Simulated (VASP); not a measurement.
Crystal: Mg2SO.

```
CELL_PARAMETERS angstrom
1.79712 1.03757 6.02967
-1.79712 1.03757 6.02967
0.00000 -2.07514 6.02967
ATOMIC_POSITIONS crystal
O 0.00111 0.00111 0.00111
S 0.50261 0.50261 0.50261
Mg 0.63672 0.63672 0.63672
Mg 0.10956 0.10956 0.10956
```

Program: VASP 6.6.1. Alike in all runs: task single point; no spin polarisation; cell as given; smearing gaussian 0.01 eV.

Q: Order these runs on this cell by their pressure, lowest first.
A. level LDA; potentials or basis VASP PAW LDA potentials, release 64 (O, S, Mg); k mesh 4 × 4 × 4; cutoff (eV) 600
B. level PBE; potentials or basis VASP PAW PBE potentials, release 64 (O, S, Mg); k mesh 6 × 6 × 6; cutoff (eV) 600
C. level r2SCAN; potentials or basis VASP PAW PBE potentials, release 64 (O, S, Mg); k mesh 4 × 4 × 4; cutoff (eV) 660

A: A (-3.4 GPa), C (-0.3 GPa), B (1.6 GPa).

Caveats: some runs use coarse meshes; the PAW data sets were made with another functional, which shifts forces and pressure a little (at least some runs).

Wall time of the runs with 4 atoms in the input: LDA single point, 96 s; PBE single point, 2.2 min; r2SCAN single point, 6.3 min. They ran on one MPI rank of Intel Xeon 8481C. Launch command: `mpirun -np 1 vasp_std > vasp.out`. This isn't a like-for-like benchmark. The hosts were shared, so the times are rough.
